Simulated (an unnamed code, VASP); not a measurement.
One calculation of GaAs2, two programs

```
Ga As
1.0
     3.95868    0.00000    0.00000
    -1.97934    3.42832    0.00000
     0.00000    0.00000   11.05984
Ga As
2 4
Direct
  0.33333 0.66667 0.08532
  0.66667 0.33333 0.91468
  0.66667 0.33333 0.55744
  0.33333 0.66667 0.44256
  0.66667 0.33333 0.16811
  0.33333 0.66667 0.83189
```

Alike in both runs: functional PBE; k mesh 5 × 5 × 2; occupations gaussian, width 0.2 eV; no spin polarisation.

The unnamed code relaxed the structure, and its values are those at the end. VASP's run is a single point on that final structure, the one shown.

|  | VASP | unnamed code |
| --- | --- | --- |
| version | VASP 6.6.1 | unnamed code |
| potentials or method | VASP PAW PBE potentials, release 64 (Ga_d, As) | scalar-relativistic, plane waves, PAW |
| plane-wave cutoff (eV) | 520 | 420 |
| valence electrons in the cell | 46 | 86 |

The unnamed code gave:

| Item | Value |
| --- | --- |
| gap on the k mesh at the Fermi level (eV) | none |
| pressure (GPa) | 0.1 |
| rms of the force components (eV/Å) | 0.009 |

Task: What did VASP give for the same quantities?

Result: gap on the k mesh at the Fermi level (eV): none; pressure (GPa): 0.3; rms of the force components (eV/Å): 0.015.

A gap of «none» marks a metal or a gap that the smearing closes. VASP's potentials hold 46 valence electrons a cell and the unnamed code's 86, so a difference there can come from the potentials and not from the codes.

The k mesh is coarse, so the values compare programs but aren't converged.

Time and hardware:

- unnamed code: 66 s of wall time on 1 thread of an Intel Xeon Platinum 8488C (Sapphire Rapids), started by `dft run input.yaml --threads 1 --pin off --max-ram 2560MiB --backend cpu --events-out ev --progress --plain --runs-dir out`.

Each time is that of a single run on a host shared with other jobs, which can slow it. The unnamed code's time covers its whole relaxation, of 14 steps. The unnamed code was a development build. These times show the scale of the cost.
